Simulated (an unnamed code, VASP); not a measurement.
# One calculation of Sn2TeSe, two programs

POSCAR

```
Sn2TeSe
1.0
    2.2128834610      1.2776088618      7.1947434995
   -2.2128834610      1.2776088618      7.1947434995
    0.0000000000     -2.5552177239      7.1947434995
Se Te Sn
1 1 2
Direct
    1.0000000000      0.0000000000      0.0000000000
    0.5000000000      0.5000000000      0.5000000000
    0.2555289085      0.2555289085      0.2555289085
    0.7444710915      0.7444710915      0.7444710915
```

Contents of INCAR.step1:

```
SYSTEM = Sn2TeSe
PREC = Accurate ; ENCUT = 520
ISMEAR = -1 ; SIGMA = 0.02
LREAL = .False. ; LASPH = .True.
NELM = 100 ; NBANDS = 28
GGA = PE ; ALGO = Normal
EDIFF = 1E-4 ; LWAVE = .True.
LCHARG = .False.
```

INCAR.step2

```
SYSTEM = Sn2TeSe
PREC = Accurate ; ENCUT = 520
EDIFF = 1E-6 ; ISMEAR = -1
SIGMA = 0.02 ; LREAL = .False.
LASPH = .True. ; NELM = 100
ALGO = Normal ; ISIF = 2
LWAVE = .False. ; LCHARG = .False.
METAGGA = R2SCAN ; LMIXTAU = .True.
NBANDS = 28 ; ISTART = 1
```

File KPOINTS:

```
Automatic mesh
0
Gamma
  6 6 6
  0 0 0
```

Input for the unnamed code:

```yaml
crystal:
  lattice:
    - [2.212883461, 1.2776088618, 7.1947434995]
    - [-2.212883461, 1.2776088618, 7.1947434995]
    - [0.0, -2.5552177239, 7.1947434995]
  atoms:
    - { symbol: Se, position: [1.0, 0.0, 0.0] }
    - { symbol: Te, position: [0.5, 0.5, 0.5] }
    - { symbol: Sn, position: [0.2555289085, 0.2555289085, 0.2555289085] }
    - { symbol: Sn, position: [0.7444710915, 0.7444710915, 0.7444710915] }
kpoints:
  mp_grid: { grid: [6, 6, 6] }
hamiltonian:
  xc: r2scan
scf:
  occupations: { method: fermi_dirac, width: 0.02 }
  n_extra_bands: 5
output:
  forces: true
  stress: true
  eigenvalues: true
```

Alike in both runs: task single point; functional r2SCAN; k mesh 6 × 6 × 6; occupations fermi-dirac, width 0.02 eV; no spin polarisation.

```csv
,VASP,unnamed code
version,VASP 6.6.1,unnamed code
potentials or method,"VASP PAW PBE potentials, release 64 (Se, Te, Sn_d)","plane waves, PAW"
plane-wave cutoff (eV),520,500
valence electrons in the cell,40,60
```

```csv
,VASP,unnamed code,unnamed code less VASP
pressure (GPa),-1.3,-1.3,+0.01
rms of the force components (eV/Å),0.003,0.003,+0.0004
```

VASP's potentials were made for PBE, not for r2SCAN. Atom by atom the forces differ by 0.000 eV/Å (rms over components). The functional is the same, so the differences come from potentials, cutoffs and numerics. VASP's potentials hold 40 valence electrons a cell and the unnamed code's 60, so a difference there can come from the potentials and not from the codes.

Neither program's run includes spin-orbit coupling.

Time and hardware:

|  | unnamed code | VASP |
| --- | --- | --- |
| wall time | 6.6 s | not given |
| run on | 2 threads | 1 core |
| processor | Intel Xeon Platinum 8488C (Sapphire Rapids) | AMD EPYC 9R45 (Zen 5) |
| launch command | `dft run input.yaml --threads 2 --pin off --max-ram 2764MiB --backend cpu --events-out ev --progress --plain --runs-dir out` | `mpirun -np 1 vasp_std > vasp.out` |

Each run was timed once on a host shared with other jobs, which can slow it. A time includes anything else that the run computed. The unnamed code was a development build.
